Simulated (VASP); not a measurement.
A run of VASP 6.6.1 is set up as follows.

INCAR

```
ALGO = Normal
EDIFF = 1E-6
ENCUT = 600
GGA = PE
GGA_COMPAT = F
ISIF = 2
ISMEAR = 0
LASPH = T
LCHARG = F
LREAL = F
LWAVE = F
NBANDS = 16
NELM = 120
PREC = Accurate
SIGMA = 0.05
```

KPOINTS

```
k-points
0
Gamma
  8 8 8
```

The input POSCAR:

```
BaOs
1.0
    3.8483049089      0.0000000000      0.0000000000
    0.0000000000      3.8483049089      0.0000000000
    0.0000000000      0.0000000000      3.8483049089
Ba Os
1 1
Direct
    0.0000000000      0.0000000000      0.0000000000
    0.5000000000      0.5000000000      0.5000000000
```

Potentials or basis: VASP PAW PBE potentials, release 64 (Ba_sv, Os).

Launch:

```console
$ cat potpaw_PBE.64/Ba_sv/POTCAR potpaw_PBE.64/Os/POTCAR > POTCAR
$ mpirun -np 1 vasp_std > vasp.out
```

Predict the pressure.

-2.6 GPa.

Estimate the band gap on the k mesh.

zero (bands 9 and 10 overlap by 1.08 eV).

Caveat: spin-orbit coupling is left out, which moves the levels of the heavy elements.

The PBE single point behind this (2 atoms in its input) took 44 s (wall time) on one MPI rank of Intel Xeon 8481C. The host was shared, so the time is rough.
